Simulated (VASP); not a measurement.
# MgNb2O4 (Pmma) in VASP: notebook, part 2 of 2

VASP 6.6.1.

## Step 3: Relaxation of cell and atoms, PBE

This run uses another cell than the first one, of 11.41 Å³/atom, 1.007 times its volume.

INCAR

```
ALGO = Normal
EDIFF = 1E-6
EDIFFG = -0.08
ENCUT = 600
GGA = PE
IBRION = 2
ISIF = 3
ISMEAR = 0
LASPH = T
LCHARG = F
LREAL = F
LWAVE = F
NELM = 100
NSW = 36
PREC = Accurate
SIGMA = 0.15
```

KPOINTS

```
k-points
0
Gamma
  1 4 3
```

POSCAR

```
MgNb2O4
1.0
   10.6000000000      0.0000000000      0.0000000000
    0.0000000000      2.9500000000      0.0000000000
    0.0000000000      0.0000000000      5.1100000000
Mg Nb O
2 4 8
Direct
    0.5000000000      0.0000000000      0.0000000000
    0.0000000000      0.0000000000      0.0000000000
    0.2500000000      0.5000000000      0.1670000000
    0.2500000000      0.0000000000      0.6670000000
    0.7500000000      0.0000000000      0.3330000000
    0.7500000000      0.5000000000      0.8330000000
    0.3720000000      0.0000000000      0.3330000000
    0.1280000000      0.0000000000      0.3330000000
    0.1280000000      0.5000000000      0.8330000000
    0.3720000000      0.5000000000      0.8330000000
    0.6280000000      0.5000000000      0.1670000000
    0.8720000000      0.5000000000      0.1670000000
    0.6280000000      0.0000000000      0.6670000000
    0.8720000000      0.0000000000      0.6670000000
```

Potentials or basis: VASP PAW PBE potentials, release 64 (Mg, Nb_sv, O).

The run is started by

```
> cat potpaw_PBE.64/Mg/POTCAR potpaw_PBE.64/Nb_sv/POTCAR potpaw_PBE.64/O/POTCAR > POTCAR
> mpirun -np 1 vasp_std > vasp.out
```

OUTCAR:

```text
EDIFF = 1E-6
   EDIFFG = -0.08
   ENCUT = 600
   GGA = PE
   IBRION = 2
   ISIF = 3
   ISMEAR = 0
   LASPH = T
   LREAL = F
   NELM = 100
   NSW = 36
   PREC = Accurate

 ion  position               nearest neighbor table
   1  0.500  0.000  0.000-   7 2.18  13 2.18  11 2.18  10 2.18  10 2.18  11 2.18   4 3.15   5 3.15
                             3 3.15   6 3.15   3 3.15   6 3.15
   2  0.000  0.000  0.000-   8 2.18  14 2.18  12 2.18   9 2.18   9 2.18  12 2.18   4 3.15   5 3.15
                             3 3.15   6 3.15   3 3.15   6 3.15
   3  0.250  0.500  0.167-   7 2.14   8 2.14   7 2.14   8 2.14   9 2.14  10 2.14   4 2.95   4 2.95
                             4 2.95   4 2.95   1 3.15   2 3.15   1 3.15   2 3.15
   4  0.250  0.000  0.667-   9 2.14  10 2.14   9 2.14  10 2.14   7 2.14   8 2.14   3 2.95   3 2.95
                             3 2.95   3 2.95   1 3.15   2 3.15
   5  0.750  0.000  0.333-  11 2.14  12 2.14  11 2.14  12 2.14  13 2.14  14 2.14   6 2.95   6 2.95
                             6 2.95   6 2.95   1 3.15   2 3.15
   6  0.750  0.500  0.833-  13 2.14  14 2.14  13 2.14  14 2.14  11 2.14  12 2.14   5 2.95   5 2.95
                             5 2.95   5 2.95   1 3.15   2 3.15   1 3.15   2 3.15
[... 213 lines left out ...]
  external PRESSURE =     -19.0829410 kB  Pullay stress =       0.0000000 kB
[... 227 lines left out ...]
--------------------------------------- Ionic step        6  -------------------------------------------

 number of electron     103.9999998 magnetization

 Free energy of the ion-electron system (eV)
  ---------------------------------------------------
  ext. energy  EPLUGINS =         0.00000000
  ---------------------------------------------------
  free energy    TOTEN  =      -118.77093435 eV

  energy without entropy =     -118.77093435  energy(sigma->0) =     -118.77093435

 E-fermi :   9.0379     XC(G=0): -11.4858

 val. band max:        8.4050031304   @ k =   0.0000   0.0000   0.0000
 cond. band min:       9.6887649539   @ k =   0.0000   0.2500   0.0000
 fundamental gap:      1.2837618236
 Fermi energy:         9.0379134580

 k-point     1 :       0.0000    0.0000    0.0000
  band No.  band energies     occupation
      1     -47.6075      2.00000
      2     -47.6075      2.00000
      3     -47.2799      2.00000
      4     -47.2799      2.00000
      5     -24.3399      2.00000
      6     -24.3396      2.00000
[... 420 lines left out ...]
  FREE ENERGIE OF THE ION-ELECTRON SYSTEM (eV)
  ---------------------------------------------------
  free  energy   TOTEN  =      -118.7709343488 eV

  energy  without entropy=     -118.7709343486  energy(sigma->0) =     -118.77093435

 reached required accuracy - stopping structural energy minimisation
```

OSZICAR:

```text
N       E                     dE             d eps       ncg     rms          rms(c)
DAV:   1     0.137037023775E+04    0.13704E+04   -0.62126E+04   760   0.190E+03
DAV:   2     0.646737890463E+01   -0.13639E+04   -0.13336E+04   930   0.693E+02
DAV:   3    -0.126817868752E+03   -0.13329E+03   -0.13213E+03  1160   0.185E+02
[... 64 lines left out ...]
DAV:   4    -0.118770908070E+03    0.56055E-03   -0.18025E-03  1056   0.224E-01    0.434E-02
DAV:   5    -0.118770932284E+03   -0.24214E-04   -0.37350E-04  1096   0.104E-01    0.245E-02
DAV:   6    -0.118770930853E+03    0.14308E-05   -0.41415E-05  1176   0.401E-02    0.157E-02
DAV:   7    -0.118770934039E+03   -0.31853E-05   -0.65671E-06   906   0.153E-02    0.384E-03
DAV:   8    -0.118770934349E+03   -0.31024E-06   -0.79232E-07   568   0.676E-03
   6 F= -.11877093E+03 E0= -.11877093E+03  d E =-.805763E-02
```

CONTCAR:

```text
MgNb2O4
   1.00000000000000
    10.6620934570835164    0.0000000000000000    0.0000000000000000
     0.0000000000000000    2.9507345353761263    0.0000000000000000
    -0.0000000000000000    0.0000000000000000    5.0055395827668683
  Mg              Nb              O
     2     4     8
Direct
[... 18 lines left out ...]
  0.00000000E+00  0.00000000E+00  0.00000000E+00
  0.00000000E+00  0.00000000E+00  0.00000000E+00
  0.00000000E+00  0.00000000E+00  0.00000000E+00
  0.00000000E+00  0.00000000E+00  0.00000000E+00
  0.00000000E+00  0.00000000E+00  0.00000000E+00
  0.00000000E+00  0.00000000E+00  0.00000000E+00
  0.00000000E+00  0.00000000E+00  0.00000000E+00
  0.00000000E+00  0.00000000E+00  0.00000000E+00
  0.00000000E+00  0.00000000E+00  0.00000000E+00
  0.00000000E+00  0.00000000E+00  0.00000000E+00
  0.00000000E+00  0.00000000E+00  0.00000000E+00
```

Run time: 5.1 min. Hardware: 1 thread of Intel Xeon Platinum 8488C (Sapphire Rapids), shared host; peak memory 0.31 GiB.

Results:

```
Free energy                            : -118.7709 eV
Relaxed volume                         : 11.25 Å³/atom
Relaxed cell                           : a = 10.662 Å, b = 2.951 Å, c = 5.006 Å, α = 90.00°, β = 90.00°, γ = 90.00°
Space group after relaxing (to 0.05 Å) : Pmma (No. 51)
Energy gained by relaxing              : 33.6 meV/atom
Ionic steps                            : 6
Pressure after relaxing                : 0.5 GPa
Largest force after relaxing           : 0.061 eV/Å
Band gap on the k mesh                 : 1.28 eV, indirect (least direct gap 1.37 eV)
```

Forces in eV/Å, atoms in the order of the input:
```
Mg   0.000  0.000  0.000
Mg   0.000  0.000  0.000
Nb   0.000  0.000 -0.061
Nb   0.000  0.000  0.014
Nb   0.000  0.000 -0.014
Nb   0.000  0.000  0.061
O    0.018  0.000 -0.025
O   -0.018  0.000 -0.025
O    0.003  0.000 -0.024
O   -0.003  0.000 -0.024
O    0.003  0.000  0.024
O   -0.003  0.000  0.024
O   -0.018  0.000  0.025
O    0.018  0.000  0.025
```

Step by step:
| step | energy change (eV) | largest force (eV/Å) | pressure (GPa) | volume (Å³) |
| --- | --- | --- | --- | --- |
| 1 | 0.0000 | 1.6048 | -1.91 | 159.79 |
| 2 | -0.1951 | 2.7041 | 2.43 | 156.60 |
| 3 | -0.3848 | 0.8948 | 0.05 | 157.92 |
| 4 | -0.4603 | 0.3068 | -0.05 | 157.56 |
| 5 | -0.4628 | 0.2337 | -0.07 | 157.62 |
| 6 | -0.4709 | 0.0614 | 0.55 | 157.48 |

Final structure:
```
CELL_PARAMETERS angstrom
10.66209 0.00000 0.00000
0.00000 2.95073 0.00000
0.00000 0.00000 5.00554
ATOMIC_POSITIONS crystal
Mg 0.50000 0.00000 0.00000
Mg 0.00000 0.00000 0.00000
Nb 0.25000 0.50000 0.16993
Nb 0.25000 0.00000 0.66093
Nb 0.75000 0.00000 0.33907
Nb 0.75000 0.50000 0.83007
O 0.37133 0.00000 0.32322
O 0.12867 0.00000 0.32322
O 0.12254 0.50000 0.84294
O 0.37746 0.50000 0.84294
O 0.62254 0.50000 0.15706
O 0.87746 0.50000 0.15706
O 0.62867 0.00000 0.67678
O 0.87133 0.00000 0.67678
```

Caveat: the k points lie up to 0.59 Å⁻¹ apart in the final cell; the relaxation stopped at a loose force limit of 0.08 eV/Å, so its end isn't a converged minimum.
